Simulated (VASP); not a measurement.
# GaN (P1) in VASP: notebook

Runs on GaN. Level: PBE. Tasks: single point, relaxation of cell and atoms.

All numbers are computed with VASP 6.6.1; they aren't measurements. Logs are shortened: lines on timing, memory, paths and dates and some standing lists are left out, and cuts for length are marked.

## 1. The cell of the first run

The typed cell holds 2 atoms: a = 3.196 Å, b = 3.210 Å, c = 3.196 Å, α = 57.50°, β = 58.33°, γ = 58.65°.

## 2. Single point, PBE (atoms moved at random and the cell strained at random)

File INCAR:

```
SYSTEM = GaN
PREC     = Accurate       ! precision mode
ENCUT    = 520            ! plane-wave cutoff, eV
EDIFF    = 1E-7           ! SCF threshold, eV
ISMEAR   = 0              ! smearing method
SIGMA    = 0.05           ! smearing width, eV
LREAL    = .FALSE.        ! projectors in reciprocal space
LASPH    = .TRUE.         ! aspherical terms in the spheres
NELM     = 80             ! most SCF steps
ALGO     = Normal         ! electronic algorithm
ISIF     = 2              ! what is computed and relaxed
LWAVE    = .FALSE.        ! write WAVECAR
LCHARG   = .FALSE.        ! write CHGCAR
GGA      = PE             ! functional
NBANDS   = 16             ! bands
```

File KPOINTS:

```
regular mesh
0
G
  8 8 8
  0 0 0
```

File POSCAR:

```
GaN
1.0
    0.0538384457      2.2623583312      2.2564425646
    2.2887070366      0.0609297176      2.2493512926
    2.2757232904      2.2422833131      0.0739134638
Ga N
1 1
Direct
    0.0603359699      0.0627114105     -0.0818558695
    0.6896640301      0.6872885895      0.8318558695
```

Potentials or basis: VASP PAW PBE potentials, release 64 (Ga_d, N).

On the command line:

```console
cat potpaw_PBE.64/Ga_d/POTCAR potpaw_PBE.64/N/POTCAR > POTCAR
mpirun -np 1 vasp_std > vasp.out
```

OUTCAR:

```text
SYSTEM = GaN
   PREC = Accurate
   ENCUT = 520
   EDIFF = 1E-7
   ISMEAR = 0
   LREAL = .FALSE.
   LASPH = .TRUE.
   NELM = 80
   ISIF = 2
   GGA = PE

 ion  position               nearest neighbor table
   1  0.060  0.063  0.918-   2 1.67   2 1.68   2 2.26   2 2.34
   2  0.690  0.687  0.832-   1 1.67   1 1.68   1 2.26   1 2.34

  LATTYP: Found a triclinic cell.
 ALAT       =     3.1370329685
 B/A-ratio  =     0.9820575656
 C/A-ratio  =     1.0187113322
 COS(alpha) =     0.0025955635
 COS(beta)  =     0.4863884589
 COS(gamma) =     0.4982908596

  Lattice vectors:

 A1 = (   2.2348685909,  -2.2014286136,  -0.0070912720)
 A2 = (   0.0129837462,  -2.1813535955,   2.1754378288)
 A3 = (  -0.0538384457,  -2.2623583312,  -2.2564425646)

Analysis of symmetry for initial positions (statically):
=====================================================================
 Subroutine PRICEL returns:
 Original cell was already a primitive cell.

 Routine SETGRP: Setting up the symmetry group for a
 triclinic supercell.

 Subroutine GETGRP returns: Found  1 space group operations
 (whereof  1 operations were pure point group operations)
 out of a pool of  2 trial point group operations.

The static configuration has the point symmetry C_1 .

Analysis of symmetry for dynamics (positions and initial velocities):
=====================================================================
 Subroutine PRICEL returns:
 Original cell was already a primitive cell.

 Routine SETGRP: Setting up the symmetry group for a
 triclinic supercell.

 Subroutine GETGRP returns: Found  1 space group operations
 (whereof  1 operations were pure point group operations)
 out of a pool of  2 trial point group operations.

The dynamic configuration has the point symmetry C_1 .

 Subroutine INISYM returns: Found  1 space group operations
 (whereof  1 operations are pure point group operations),
 and found     1 'primitive' translations

----------------------------------------------------------------------------------------

                                     Primitive cell

  volume of cell :      22.1938

  direct lattice vectors                    reciprocal lattice vectors
     0.053838446  2.262358331  2.256442565    -0.227053469  0.223023313  0.224984922
     2.288707037  0.060929718  2.249351293     0.220438353 -0.231193372  0.226539865
     2.275723290  2.242283313  0.073913464     0.223096278  0.227236181 -0.233154981

  length of vectors
     3.195731034  3.209590872  3.195655512     0.389757478  0.391616845  0.394676420

  position of ions in fractional coordinates (direct lattice)
     0.060335970  0.062711411  0.918144131
     0.689664030  0.687288589  0.831855870

  ion indices of the primitive-cell ions
   primitive index   ion index
                 1           1
                 2           2

----------------------------------------------------------------------------------------

 KPOINTS: regular mesh

Automatic generation of k-mesh.
 Grid dimensions read from file:
 generate k-points for:    8    8    8

 Generating k-lattice:

  Cartesian coordinates                     Fractional coordinates (reciprocal lattice)
    -0.028381684  0.027877914  0.028123115     0.125000000  0.000000000 -0.000000000
     0.027554794 -0.028899172  0.028317483     0.000000000  0.125000000  0.000000000
     0.027887035  0.028404523 -0.029144373    -0.000000000 -0.000000000  0.125000000

  Length of vectors
     0.048719685  0.048952106  0.049334552

  Shift w.r.t. Gamma in fractional coordinates (k-lattice)
     0.000000000  0.000000000  0.000000000

 Subroutine IBZKPT returns following result:
 ===========================================

 Found    260 irreducible k-points:

 Following reciprocal coordinates:
            Coordinates               Weight
  0.000000  0.000000  0.000000      1.000000
  0.125000  0.000000 -0.000000      2.000000
  0.250000  0.000000 -0.000000      2.000000
  0.375000  0.000000 -0.000000      2.000000
  0.500000  0.000000 -0.000000      1.000000
 -0.000000  0.125000 -0.000000      2.000000
[... 16 lines left out ...]
  0.125000  0.375000  0.000000      2.000000
  0.250000  0.375000  0.000000      2.000000
 [... further k-points ...]
   k-points           NKPTS =    260   k-points in BZ     NKDIM =    260   number of bands    NBANDS=     16
   number of dos      NEDOS =    301   number of ions     NIONS =      2
   total plane-waves  NPLWV =  13824
   dimension x,y,z NGX =    24 NGY =   24 NGZ =   24
   dimension x,y,z NGXF=    48 NGYF=   48 NGZF=   48
   ions per type =               1   1
   NGX,Y,Z   is equivalent  to a cutoff of  12.49, 12.43, 12.49 a.u.
   NGXF,Y,Z  is equivalent  to a cutoff of  24.97, 24.86, 24.97 a.u.
 SYSTEM =  GaN
   PREC   = accura    normal or accurate (medium, high low for compatibility)
   ISTART =      0    job   : 0-new  1-cont  2-samecut
   ICHARG =      2    charge: 1-file 2-atom 10-const
   ISPIN  =      1    spin polarized calculation?
   LNONCOLLINEAR =      F non collinear calculations
   LSORBIT =      F    spin-orbit coupling
   LASPH  =      T    aspherical Exc in radial PAW
   ENCUT  =  520.0 eV  38.22 Ry    6.18 a.u.   5.94  5.97  5.94*2*pi/ulx,y,z
   NELM   =     80;   NELMIN=  2; NELMDL= -5     # of ELM steps
   EDIFF  = 0.1E-06   stopping-criterion for ELM
   LREAL  =      F    real-space projection
   EDIFFG = 0.1E-05   stopping-criterion for IOM
   NSW    =      0    number of steps for IOM
   IBRION =     -1    ionic relax: 0-MD 1-quasi-New 2-CG
   NFREE  =      0    steps in history (QN), initial steepest desc. (CG)
   ISIF   =      2    stress and relaxation
   ISYM   =      2    0-nonsym 1-usesym 2-fastsym
   POTIM  = 0.5000    time-step for ionic-motion
   TEBEG  =    0.0;   TEEND  =   0.0 temperature during run
   PSTRESS=    0.0 pullay stress
   NELECT =      18.0000    total number of electrons
   NUPDOWN=      -1.0000    fix difference up-down
   EMIN   =  10.00;   EMAX   =-10.00  energy-range for DOS
   EFERMI =   0.00;   METHOD = LEGACY
   ISMEAR =     0;   SIGMA  =   0.05  broadening in eV -4-tet -1-fermi 0-gaus
   EFERMI_NEDOS =   21; number of points for ismear=-14 and -15
   IALGO  =     38    algorithm
   IMIX   =      4    mixing-type and parameters
     AMIX     =   0.40;   BMIX     =  1.00
     AMIX_MAG =   1.60;   BMIX_MAG =  1.00
  volume/ion in A,a.u.               =      11.10        74.89
  Fermi-wavevector in a.u.,A,eV,Ry     =   1.526705  2.885054 31.712840  2.330828
  Thomas-Fermi vector in A             =   2.634702
   LORBIT       =      0    0 simple, 1 ext, 2 COOP (PROOUT), +10 PAW based schemes
   GGA     = PE    functional components
   LHFCALC =     F    Hartree Fock is set to
   AEXX    =    0.0000 exact exchange contribution
   IVDW    =     0    specifies the selected vdW correction
   LEPSILON=     F    determine dielectric tensor
   LRPA    =     F    only Hartree local field effects (RPA)
 non-spin polarized calculation
 Gauss-broadening in eV      SIGMA  =   0.05
  energy-cutoff  :      520.00
  volume of cell :       22.19
 maximum number of plane-waves:       608
   NGX = 11   NGY = 11   NGZ = 11

 number of electron      18.0000003 magnetization

 Free energy of the ion-electron system (eV)
  ---------------------------------------------------
  ext. energy  EPLUGINS =         0.00000000
  ---------------------------------------------------
  free energy    TOTEN  =       -10.42551088 eV

  energy without entropy =      -10.42551088  energy(sigma->0) =      -10.42551088

 E-fermi :   6.2303     XC(G=0): -11.8202

 val. band max:        5.9892934772   @ k =   0.0000   0.0000   0.0000
 cond. band min:       7.7313194079   @ k =   0.0000   0.0000   0.0000
 fundamental gap:      1.7420259307
 Fermi energy:         6.2303100787

 k-point     1 :       0.0000    0.0000    0.0000
  band No.  band energies     occupation
      1     -11.5100      2.00000
      2      -8.4213      2.00000
      3      -8.1759      2.00000
      4      -8.0197      2.00000
      5      -7.9456      2.00000
      6      -7.6521      2.00000
[... 8 lines left out ...]
     15      22.9132      0.00000
     16      25.1976      0.00000

 k-point     2 :       0.1250    0.0000   -0.0000
  band No.  band energies     occupation
      1     -11.2882      2.00000
      2      -8.4530      2.00000
      3      -8.1608      2.00000
      4      -8.0259      2.00000
      5      -7.9576      2.00000
      6      -7.5627      2.00000
[... 8 lines left out ...]
     15      22.6728      0.00000
     16      23.4023      0.00000

 k-point     3 :       0.2500    0.0000   -0.0000
  band No.  band energies     occupation
      1     -10.7038      2.00000
      2      -8.5044      2.00000
      3      -8.1460      2.00000
      4      -8.0392      2.00000
      5      -7.9663      2.00000
      6      -7.3131      2.00000
[... 8 lines left out ...]
     15      21.8849      0.00000
     16      23.3456      0.00000

 k-point     4 :       0.3750    0.0000   -0.0000
  band No.  band energies     occupation
      1     -10.0573      2.00000
      2      -8.4886      2.00000
      3      -8.1645      2.00000
      4      -8.0445      2.00000
      5      -7.9402      2.00000
      6      -6.9450      2.00000
[... 8 lines left out ...]
     15      23.2211      0.00000
     16      25.1573      0.00000
[... 324 lines left out ...]
 k-point    22 :       0.0000    0.3750    0.0000
  band No.  band energies     occupation
      1     -10.0472      2.00000
      2      -8.4816      2.00000
      3      -8.1533      2.00000
      4      -8.0485      2.00000
      5      -7.9460      2.00000
      6      -6.9360      2.00000
[... 8 lines left out ...]
     15      23.1632      0.00000
     16      25.1051      0.00000

 k-point    23 :       0.1250    0.3750    0.0000
  band No.  band energies     occupation
      1     -10.4557      2.00000
      2      -8.4403      2.00000
      3      -8.1099      2.00000
      4      -8.0827      2.00000
      5      -7.9222      2.00000
      6      -6.7414      2.00000
[... 8 lines left out ...]
     15      23.9497      0.00000
     16      25.7752      0.00000

 k-point    24 :       0.2500    0.3750    0.0000
  band No.  band energies     occupation
      1     -10.7298      2.00000
      2      -8.3089      2.00000
      3      -8.1364      2.00000
      4      -8.0212      2.00000
      5      -7.8920      2.00000
      6      -6.4380      2.00000
[... 8 lines left out ...]
     15      27.5169      0.00000
     16      28.5292      0.00000

 [... further k-points ...]

------------------------ aborting loop because EDIFF is reached ----------------------------------------

  FORCE on cell =-STRESS in cart. coord.  units (eV):
  Direction    XX          YY          ZZ          XY          YZ          ZX
  --------------------------------------------------------------------------------------
  -------------------------------------------------------------------------------------
  Total        7.3886831      7.2743846      1.5398546     -6.4792771     -0.4972013     -0.0127356
  in kB      533.3913282    525.1400856    111.1625785   -467.7410294    -35.8931160     -0.9193870
  external PRESSURE =     389.8979975 kB  Pullay stress =       0.0000000 kB

 VOLUME and BASIS-vectors are now :
 -----------------------------------------------------------------------------
  energy-cutoff  :      520.00
  volume of cell :       22.19
      direct lattice vectors                 reciprocal lattice vectors
     0.053838446  2.262358331  2.256442565    -0.227053469  0.223023313  0.224984922
     2.288707037  0.060929718  2.249351293     0.220438353 -0.231193372  0.226539865
     2.275723290  2.242283313  0.073913464     0.223096278  0.227236181 -0.233154981

 POSITION                                       TOTAL-FORCE (eV/Angst)
 -----------------------------------------------------------------------------------
      2.23622      2.19906      0.34507        -0.804722     -0.057699     -4.688880
      3.50321      3.46740      3.16363         0.804722      0.057699      4.688880
 -----------------------------------------------------------------------------------
    total drift:                                0.000022      0.000108      0.000093

  FREE ENERGIE OF THE ION-ELECTRON SYSTEM (eV)
  ---------------------------------------------------
  free  energy   TOTEN  =       -10.4255108758 eV

  energy  without entropy=      -10.4255108758  energy(sigma->0) =      -10.42551088
```

Run time: 78 s. Hardware: 1 thread of Intel Xeon Platinum 8259CL at 2.50GHz (Skylake/Cascade Lake), shared host; peak memory 0.21 GiB.

Results:

```
Free energy            : -10.4255 eV
Pressure               : 39.0 GPa
Largest force          : 4.758 eV/Å
Band gap on the k mesh : 1.74 eV, direct
```

Forces in eV/Å, atoms in the order of the input:
```
Ga  -0.805 -0.058 -4.689
N    0.805  0.058  4.689
```

Caveat: the cell differs from its parent crystal (atoms moved at random and the cell strained at random); forces of over 1 eV/Å act on the atoms, so gaps and moduli don't describe the material at rest.

## 3. Relaxation of cell and atoms, PBE

File INCAR:

```
PREC     = Accurate       # precision mode
ENCUT    = 600            # plane-wave cutoff, eV
EDIFF    = 1E-6           # SCF threshold, eV
ISMEAR   = 0              # smearing method
SIGMA    = 0.05           # smearing width, eV
LREAL    = F              # projectors in reciprocal space
LASPH    = T              # aspherical terms in the spheres
NELM     = 80             # most SCF steps
ALGO     = Normal         # electronic algorithm
ISIF     = 3              # what is computed and relaxed
LWAVE    = F              # write WAVECAR
LCHARG   = F              # write CHGCAR
GGA      = PE             # functional
IBRION   = 2              # ionic algorithm
NSW      = 100            # ionic steps
EDIFFG   = -0.01          # ionic threshold
```

File KPOINTS:

```
regular mesh
0
Gamma
  8 8 8
```

POSCAR is that of step 2.

Potentials or basis: VASP PAW PBE potentials, release 64 (Ga_d, N).

On the command line:

```console
cat potpaw_PBE.64/Ga_d/POTCAR potpaw_PBE.64/N/POTCAR > POTCAR
mpirun -np 1 vasp_std > vasp.out
```

Wall time 21 min (1 thread of Intel Xeon Platinum 8259CL at 2.50GHz (Skylake/Cascade Lake), shared host); peak memory 0.27 GiB.

It converged, with:

* Free energy: -12.1529 eV
* Relaxed volume: 11.76 Å³/atom
* Relaxed cell: a = 3.216 Å, b = 3.216 Å, c = 3.215 Å, α = 60.03°, β = 60.02°, γ = 59.99°
* Space group after relaxing (to 0.05 Å): F-43m (No. 216)
* Energy gained by relaxing: 863.0 meV/atom
* Ionic steps: 18
* Pressure after relaxing: 0.0 GPa
* Largest force after relaxing: 0.004 eV/Å
* Band gap on the k mesh: 1.55 eV, direct

Forces in eV/Å, atoms in the order of the input:
```
Ga  -0.001 -0.001  0.004
N    0.001  0.001 -0.004
```

Stress tensor (GPa, compression positive):
```
 0.05  0.05  0.01
 0.05  0.04  0.01
 0.01  0.01 -0.03
```

The path:
| step | energy change (eV) | largest force (eV/Å) | pressure (GPa) | volume (Å³) |
| --- | --- | --- | --- | --- |
| 1 | 0.0000 | 4.7589 | 38.87 | 22.19 |
| 2 | -0.3126 | 1.5006 | -21.62 | 31.28 |
| 3 | -1.0621 | 2.0981 | -14.48 | 26.04 |
| 4 | -1.0687 | 2.1958 | -13.09 | 25.78 |
| 5 | -1.0688 | 2.3096 | -11.33 | 25.50 |
| 6 | -1.5281 | 1.1708 | -1.31 | 23.62 |
| 7 | -1.5405 | 1.2800 | 1.71 | 23.30 |
| 8 | -1.6781 | 0.3637 | 4.00 | 23.01 |
| 9 | -1.6805 | 0.1847 | 3.52 | 23.04 |
| 10 | -1.7132 | 0.0799 | -1.88 | 23.74 |
| 11 | -1.7133 | 0.0694 | -1.50 | 23.70 |
| 12 | -1.7221 | 0.0651 | 0.21 | 23.50 |
| 13 | -1.7228 | 0.1007 | 0.72 | 23.42 |
| 14 | -1.7256 | 0.0853 | 0.07 | 23.51 |
| 15 | -1.7256 | 0.0866 | 0.02 | 23.51 |
| 16 | -1.7260 | 0.0178 | -0.07 | 23.53 |
| 17 | -1.7260 | 0.0172 | -0.05 | 23.53 |
| 18 | -1.7260 | 0.0042 | 0.02 | 23.52 |

Final structure:
```yaml
crystal:
  lattice:
    - [0.00182, 2.27468, 2.27365]
    - [2.27388, -0.00095, 2.27405]
    - [2.27458, 2.27178, -0.00253]
  atoms:
    - { symbol: Ga, position: [0.99998, 0.99998, 0.00007] }
    - { symbol: N, position: [0.75002, 0.75002, 0.74993] }
```

Levels at points of the mesh, in eV from the valence-band top:
```tsv
k point	band 7	band 8	band 9	band 10	band 11	band 12
(0.00, 0.00, 0.00)	0.00	0.00	0.00	1.55	10.12	10.13
(0.50, 0.00, 0.00)	-6.86	-0.94	-0.93	4.45	8.59	10.22
(0.00, 0.50, 0.00)	-6.86	-0.94	-0.93	4.45	8.59	10.22
(0.50, 0.50, 0.00)	-6.02	-2.61	-2.60	3.35	6.50	11.51
(0.00, 0.00, 0.50)	-6.86	-0.94	-0.93	4.45	8.59	10.22
(0.50, 0.00, 0.50)	-6.01	-2.61	-2.61	3.34	6.49	11.52
(0.00, 0.50, 0.50)	-6.01	-2.61	-2.61	3.34	6.49	11.52
(0.50, 0.50, 0.50)	-6.86	-0.94	-0.93	4.45	8.59	10.21
```

Caveat: the cell differs from its parent crystal (all atoms moved at random, sigma 0.25 Å a component, cell strained at random, sigma 0.03).
